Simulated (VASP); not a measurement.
# AlSi2N (Pmm2) in VASP: single point with PBE

Aim: the single point of AlSi2N with PBE.

Everything below comes from runs of VASP 6.6.1. Logs are shortened: lines on timing, memory, paths and dates and some standing lists are left out, and cuts for length are marked.

## Step 1: The cell of the first run

The structure is orthorhombic, space group Pmm2 (No. 25). The conventional cell has a = 2.852 Å, b = 3.970 Å, c = 5.097 Å, α = 90.00°, β = 90.00°, γ = 90.00°. Within 2.7 Å of Al (site symmetry mm2) lie 2 N at 2.07 Å and 2 Si at 2.60 Å. Within 2.4 Å of Si (site symmetry mm2) lie 2 N at 1.79 Å and 2 Si at 2.35 Å. Si (site symmetry mm2) has 4 Si at 2.35 to 2.85 Å and 2 Al at 2.60 Å within 3.1 Å. N (site symmetry mm2) has 2 Si at 1.79 Å and 2 Al at 2.07 Å within 2.4 Å.

## Step 2: Single point, PBE

INCAR

```
  PREC = Accurate
  ENCUT = 600
  EDIFF = 1E-6
  ISMEAR = 0
  SIGMA = 0.1
  LREAL = False
  LASPH = True
  NELM = 120
  ALGO = Normal
  ISIF = 2
  LWAVE = False
  LCHARG = True
  GGA = PE
  LELF = True
  LVHAR = True
  NBANDS = 16
  GGA_COMPAT = False
```

KPOINTS

```
Automatic mesh
0
Gamma
  6 4 4
```

POSCAR

```
AlSi2N
1.0
    2.8520362305      0.0000000000      0.0000000000
    0.0000000000      3.9702445264      0.0000000000
    0.0000000000      0.0000000000      5.0966107888
Al Si N
1 2 1
Direct
    0.0000000000      0.0000000000      0.8791465239
    0.5000000000      0.5000000000      0.5518240039
    0.5000000000      0.0000000000      0.3058258421
    0.0000000000      0.5000000000      0.7632036301
```

Potentials or basis: VASP PAW PBE potentials, release 64 (Al, Si, N).

On the command line:

```sh
> cat potpaw_PBE.64/Al/POTCAR potpaw_PBE.64/Si/POTCAR potpaw_PBE.64/N/POTCAR > POTCAR
> mpirun -np 1 vasp_std > vasp.out
```

OUTCAR:

```text
PREC = Accurate
   ENCUT = 600
   EDIFF = 1E-6
   ISMEAR = 0
   LREAL = False
   LASPH = True
   NELM = 120
   ISIF = 2
   GGA = PE

 ion  position               nearest neighbor table
   1  0.000  0.000  0.879-   4 2.07   4 2.07   3 2.60   3 2.60   2 2.96   2 2.96   2 2.96   2 2.96
                             3 3.25   3 3.25
   2  0.500  0.500  0.552-   4 1.79   4 1.79   3 2.35   3 2.35   1 2.96   1 2.96   1 2.96   1 2.96

   3  0.500  0.000  0.306-   2 2.35   2 2.35   1 2.60   1 2.60   1 3.25   1 3.25
   4  0.000  0.500  0.763-   2 1.79   2 1.79   1 2.07   1 2.07

  LATTYP: Found a simple orthorhombic cell.
 ALAT       =     2.8520362305
 B/A-ratio  =     1.3920736644
 C/A-ratio  =     1.7870077295

  Lattice vectors:

 A1 = (   2.8520362305,   0.0000000000,   0.0000000000)
 A2 = (   0.0000000000,   3.9702445264,   0.0000000000)
 A3 = (   0.0000000000,   0.0000000000,   5.0966107888)

Analysis of symmetry for initial positions (statically):
=====================================================================
 Subroutine PRICEL returns:
 Original cell was already a primitive cell.

 Routine SETGRP: Setting up the symmetry group for a
 simple orthorhombic supercell.

 Subroutine GETGRP returns: Found  4 space group operations
 (whereof  4 operations were pure point group operations)
 out of a pool of  8 trial point group operations.

The static configuration has the point symmetry C_2v.

Analysis of symmetry for dynamics (positions and initial velocities):
=====================================================================
 Subroutine PRICEL returns:
 Original cell was already a primitive cell.

 Routine SETGRP: Setting up the symmetry group for a
 simple orthorhombic supercell.

 Subroutine GETGRP returns: Found  4 space group operations
 (whereof  4 operations were pure point group operations)
 out of a pool of  8 trial point group operations.

The dynamic configuration has the point symmetry C_2v.

 Subroutine INISYM returns: Found  4 space group operations
 (whereof  4 operations are pure point group operations),
 and found     1 'primitive' translations

----------------------------------------------------------------------------------------

                                     Primitive cell

  volume of cell :      57.7104

  direct lattice vectors                    reciprocal lattice vectors
     2.852036230  0.000000000  0.000000000     0.350626682  0.000000000  0.000000000
     0.000000000  3.970244526  0.000000000     0.000000000  0.251873655  0.000000000
     0.000000000  0.000000000  5.096610789     0.000000000  0.000000000  0.196208822

  length of vectors
     2.852036230  3.970244526  5.096610789     0.350626682  0.251873655  0.196208822

  position of ions in fractional coordinates (direct lattice)
     0.000000000  0.000000000  0.879146524
     0.500000000  0.500000000  0.551824004
     0.500000000  0.000000000  0.305825842
     0.000000000  0.500000000  0.763203630

  ion indices of the primitive-cell ions
   primitive index   ion index
                 1           1
                 2           2
                 3           3
                 4           4

----------------------------------------------------------------------------------------

 KPOINTS: Automatic mesh

Automatic generation of k-mesh.
 Grid dimensions read from file:
 generate k-points for:    6    4    4

 Generating k-lattice:

  Cartesian coordinates                     Fractional coordinates (reciprocal lattice)
     0.058437780  0.000000000  0.000000000     0.166666667  0.000000000  0.000000000
     0.000000000  0.062968414  0.000000000     0.000000000  0.250000000  0.000000000
     0.000000000  0.000000000  0.049052206     0.000000000  0.000000000  0.250000000

  Length of vectors
     0.058437780  0.062968414  0.049052206

  Shift w.r.t. Gamma in fractional coordinates (k-lattice)
     0.000000000  0.000000000  0.000000000

 Subroutine IBZKPT returns following result:
 ===========================================

 Found     36 irreducible k-points:

 Following reciprocal coordinates:
            Coordinates               Weight
  0.000000  0.000000  0.000000      1.000000
  0.166667  0.000000  0.000000      2.000000
  0.333333  0.000000  0.000000      2.000000
  0.500000  0.000000  0.000000      1.000000
  0.000000  0.250000  0.000000      2.000000
  0.166667  0.250000  0.000000      4.000000
[... 16 lines left out ...]
  0.333333  0.500000  0.250000      4.000000
  0.500000  0.500000  0.250000      2.000000
 [... further k-points ...]
   k-points           NKPTS =     36   k-points in BZ     NKDIM =     36   number of bands    NBANDS=     16
   number of dos      NEDOS =    301   number of ions     NIONS =      4
   total plane-waves  NPLWV =  32256
   dimension x,y,z NGX =    24 NGY =   32 NGZ =   42
   dimension x,y,z NGXF=    48 NGYF=   64 NGZF=   84
   ions per type =               1   2   1
   NGX,Y,Z   is equivalent  to a cutoff of  13.99, 13.40, 13.70 a.u.
   NGXF,Y,Z  is equivalent  to a cutoff of  27.98, 26.80, 27.40 a.u.
 SYSTEM =  unknown system
   PREC   = accura    normal or accurate (medium, high low for compatibility)
   ISTART =      0    job   : 0-new  1-cont  2-samecut
   ICHARG =      2    charge: 1-file 2-atom 10-const
   ISPIN  =      1    spin polarized calculation?
   LNONCOLLINEAR =      F non collinear calculations
   LSORBIT =      F    spin-orbit coupling
   LASPH  =      T    aspherical Exc in radial PAW
   ENCUT  =  600.0 eV  44.10 Ry    6.64 a.u.   5.70  7.93 10.18*2*pi/ulx,y,z
   NELM   =    120;   NELMIN=  2; NELMDL= -5     # of ELM steps
   EDIFF  = 0.1E-05   stopping-criterion for ELM
   LREAL  =      F    real-space projection
   EDIFFG = 0.1E-04   stopping-criterion for IOM
   NSW    =      0    number of steps for IOM
   IBRION =     -1    ionic relax: 0-MD 1-quasi-New 2-CG
   NFREE  =      0    steps in history (QN), initial steepest desc. (CG)
   ISIF   =      2    stress and relaxation
   ISYM   =      2    0-nonsym 1-usesym 2-fastsym
   POTIM  = 0.5000    time-step for ionic-motion
   TEBEG  =    0.0;   TEEND  =   0.0 temperature during run
   PSTRESS=    0.0 pullay stress
   NELECT =      16.0000    total number of electrons
   NUPDOWN=      -1.0000    fix difference up-down
   EMIN   =  10.00;   EMAX   =-10.00  energy-range for DOS
   EFERMI =   0.00;   METHOD = LEGACY
   ISMEAR =     0;   SIGMA  =   0.10  broadening in eV -4-tet -1-fermi 0-gaus
   EFERMI_NEDOS =   21; number of points for ismear=-14 and -15
   IALGO  =     38    algorithm
   IMIX   =      4    mixing-type and parameters
     AMIX     =   0.40;   BMIX     =  1.00
     AMIX_MAG =   1.60;   BMIX_MAG =  1.00
  volume/ion in A,a.u.               =      14.43        97.36
  Fermi-wavevector in a.u.,A,eV,Ry     =   1.067489  2.017262 15.504296  1.139534
  Thomas-Fermi vector in A             =   2.203107
   LORBIT       =      0    0 simple, 1 ext, 2 COOP (PROOUT), +10 PAW based schemes
   GGA     = PE    functional components
   LHFCALC =     F    Hartree Fock is set to
   AEXX    =    0.0000 exact exchange contribution
   IVDW    =     0    specifies the selected vdW correction
   LEPSILON=     F    determine dielectric tensor
   LRPA    =     F    only Hartree local field effects (RPA)
 non-spin polarized calculation
 Gauss-broadening in eV      SIGMA  =   0.10
  energy-cutoff  :      600.00
  volume of cell :       57.71
 maximum number of plane-waves:      1944
 NGX is ok and might be reduce to    24
   NGX = 11   NGY = 15   NGZ = 21

 number of electron      16.0000000 magnetization

 Free energy of the ion-electron system (eV)
  ---------------------------------------------------
  ext. energy  EPLUGINS =         0.00000000
  ---------------------------------------------------
  free energy    TOTEN  =       -23.81811837 eV

  energy without entropy =      -23.81483180  energy(sigma->0) =      -23.81647509

 E-fermi :   8.2692     XC(G=0): -10.2981

 val. band max:        8.2518537712   @ k =   0.5000   0.2500   0.0000
 cond. band min:       8.2790867682   @ k =   0.1667   0.0000   0.0000
 fundamental gap:      0.0272329970
 Fermi energy:         8.2692266098

 k-point     1 :       0.0000    0.0000    0.0000
  band No.  band energies     occupation
      1      -9.9533      2.00000
      2      -2.8493      2.00000
      3      -0.0725      2.00000
      4       1.0204      2.00000
      5       3.5462      2.00000
      6       4.6728      2.00000
[... 8 lines left out ...]
     15      16.5812      0.00000
     16      16.5945      0.00000

 k-point     2 :       0.1667    0.0000    0.0000
  band No.  band energies     occupation
      1      -9.6422      2.00000
      2      -2.5242      2.00000
      3       0.3350      2.00000
      4       1.3552      2.00000
      5       1.9363      2.00000
      6       5.3544      2.00000
[... 8 lines left out ...]
     15      16.5384      0.00000
     16      17.4297      0.00000

 k-point     3 :       0.3333    0.0000    0.0000
  band No.  band energies     occupation
      1      -8.8675      2.00000
      2      -2.2169      2.00000
      3       0.4384      2.00000
      4       1.4765      2.00000
      5       2.2170      2.00000
      6       4.7385      2.00000
[... 8 lines left out ...]
     15      15.1188      0.00000
     16      15.2295      0.00000

 k-point     4 :       0.5000    0.0000    0.0000
  band No.  band energies     occupation
      1      -8.3436      2.00000
      2      -2.7595      2.00000
      3       1.3853      2.00000
      4       2.2486      2.00000
      5       2.8455      2.00000
      6       2.9187      2.00000
[... 8 lines left out ...]
     15      13.2144      0.00000
     16      14.6838      0.00000

 k-point     5 :       0.0000    0.2500    0.0000
  band No.  band energies     occupation
      1      -9.8103      2.00000
      2      -2.9276      2.00000
      3      -0.3957      2.00000
      4       1.0553      2.00000
      5       3.5836      2.00000
      6       3.6036      2.00000
[... 8 lines left out ...]
     15      17.0952      0.00000
     16      17.4517      0.00000

 k-point     6 :       0.1667    0.2500    0.0000
  band No.  band energies     occupation
      1      -9.5085      2.00000
      2      -2.5390      2.00000
      3      -0.0535      2.00000
      4       1.4219      2.00000
      5       2.0128      2.00000
      6       4.0119      2.00000
[... 8 lines left out ...]
     15      15.5722      0.00000
     16      17.5824      0.00000
[... 267 lines left out ...]
 k-point    21 :       0.0000    0.5000    0.2500
  band No.  band energies     occupation
      1      -9.6410      2.00000
      2      -2.9010      2.00000
      3      -0.5408      2.00000
      4      -0.2183      2.00000
      5       3.6249      2.00000
      6       3.7572      2.00000
[... 8 lines left out ...]
     15      16.2327      0.00000
     16      16.8009      0.00000

 k-point    22 :       0.1667    0.5000    0.2500
  band No.  band energies     occupation
      1      -9.3517      2.00000
      2      -2.4354      2.00000
      3      -0.2662      2.00000
      4       0.2094      2.00000
      5       2.1127      2.00000
      6       4.0560      2.00000
[... 8 lines left out ...]
     15      16.9677      0.00000
     16      17.0841      0.00000

 k-point    23 :       0.3333    0.5000    0.2500
  band No.  band energies     occupation
      1      -8.6434      2.00000
      2      -1.0728      2.00000
      3      -0.8440      2.00000
      4       1.3391      2.00000
      5       1.4665      2.00000
      6       4.1362      2.00000
[... 8 lines left out ...]
     15      15.9237      0.00000
     16      16.0704      0.00000

 k-point    24 :       0.5000    0.5000    0.2500
  band No.  band energies     occupation
      1      -8.1798      2.00000
      2      -1.7979      2.00000
      3       0.8243      2.00000
      4       1.1111      2.00000
      5       2.5311      2.00000
      6       3.4538      2.00000
[... 8 lines left out ...]
     15      15.9432      0.00000
     16      16.7833      0.00000

 [... further k-points ...]

------------------------ aborting loop because EDIFF is reached ----------------------------------------

  FORCE on cell =-STRESS in cart. coord.  units (eV):
  Direction    XX          YY          ZZ          XY          YZ          ZX
  --------------------------------------------------------------------------------------
  -------------------------------------------------------------------------------------
  Total       -0.2543584      0.0517814     -0.1406225      0.0000000      0.0000000      0.0000000
  in kB       -7.0615970      1.4375751     -3.9040161      0.0000000      0.0000000      0.0000000
  external PRESSURE =      -3.1760127 kB  Pullay stress =       0.0000000 kB

 VOLUME and BASIS-vectors are now :
 -----------------------------------------------------------------------------
  energy-cutoff  :      600.00
  volume of cell :       57.71
      direct lattice vectors                 reciprocal lattice vectors
     2.852036230  0.000000000  0.000000000     0.350626682  0.000000000  0.000000000
     0.000000000  3.970244526  0.000000000     0.000000000  0.251873655  0.000000000
     0.000000000  0.000000000  5.096610789     0.000000000  0.000000000  0.196208822

 POSITION                                       TOTAL-FORCE (eV/Angst)
 -----------------------------------------------------------------------------------
      0.00000      0.00000      4.48067         0.000000      0.000000     -0.011193
      1.42602      1.98512      2.81243         0.000000      0.000000      0.000397
      1.42602      0.00000      1.55868         0.000000      0.000000      0.027597
      0.00000      1.98512      3.88975         0.000000      0.000000     -0.016801
 -----------------------------------------------------------------------------------
    total drift:                               -0.000000     -0.000000     -0.000032

  FREE ENERGIE OF THE ION-ELECTRON SYSTEM (eV)
  ---------------------------------------------------
  free  energy   TOTEN  =       -23.8181183734 eV

  energy  without entropy=      -23.8148318045  energy(sigma->0) =      -23.81647509
```

Wall time 15 s (1 thread of Intel Xeon (Emerald Rapids), shared host); peak memory 0.19 GiB.

What came out:

* Free energy: -23.8181 eV
* Pressure: -0.3 GPa
* Largest force: 0.028 eV/Å
* Band gap on the k mesh: zero (bands 8 and 9 overlap by 2.60 eV)

Forces on the atoms (eV/Å):
```
Al   0.000  0.000 -0.011
Si   0.000  0.000  0.000
Si   0.000  0.000  0.028
N    0.000  0.000 -0.017
```

Caveat: the k points lie up to 0.40 Å⁻¹ apart, too coarse for converged energies and pressures of a metal.

The gap in the log of VASP goes by the Fermi energy; the results here count the filled bands.